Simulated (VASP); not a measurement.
A run of VASP 6.6.1 is set up as follows.

File INCAR:

```
PREC = Accurate
ENCUT = 800
EDIFF = 1E-6
ISMEAR = -1
SIGMA = 0.06122561905347299
LREAL = False
LASPH = True
NELM = 300
ALGO = All
ISIF = 2
LWAVE = False
LCHARG = True
GGA = PE
LVHAR = True
NBANDS = 28
GGA_COMPAT = False
LMAXMIX = 6
ISEARCH = 1
KPAR = 4
```

KPOINTS

```
Automatic mesh
0
Gamma
  32 32 32
```

Contents of POSCAR:

```
Gd2O
1.0
    0.0000000000      2.9326688477      2.9326688477
    2.9326688477      0.0000000000      2.9326688477
    2.9326688477      2.9326688477      0.0000000000
Gd O
2 1
Direct
    0.2500000000      0.2500000000      0.2500000000
    0.7500000000      0.7500000000      0.7500000000
    0.0000000000      0.0000000000      0.0000000000
```

Potentials or basis: VASP PAW PBE potentials, release 64 (Gd, O).

Command:

```bash
$ cat potpaw_PBE.64/Gd/POTCAR potpaw_PBE.64/O/POTCAR > POTCAR
$ mpirun -np 4 vasp_std > vasp.out
```

Question: Estimate the band gap on the k mesh.

Answer: Zero (bands 21 and 22 overlap by 0.13 eV).

Question: Estimate the pressure.

Answer: 0.2 GPa.

Caveat: spin-orbit coupling is left out, which moves the levels of the heavy elements; the run has no spin polarisation; semilocal functionals describe open f shells poorly, which spoils levels, moments and volumes. Spin polarisation is off, so any magnetic state and its effect on volume and gap are missing.

The PBE single point behind this (3 atoms in its input) took 29 min on 4 MPI ranks of Intel Xeon 6975P-C (Granite Rapids). The host was shared with other jobs, which can slow a run.
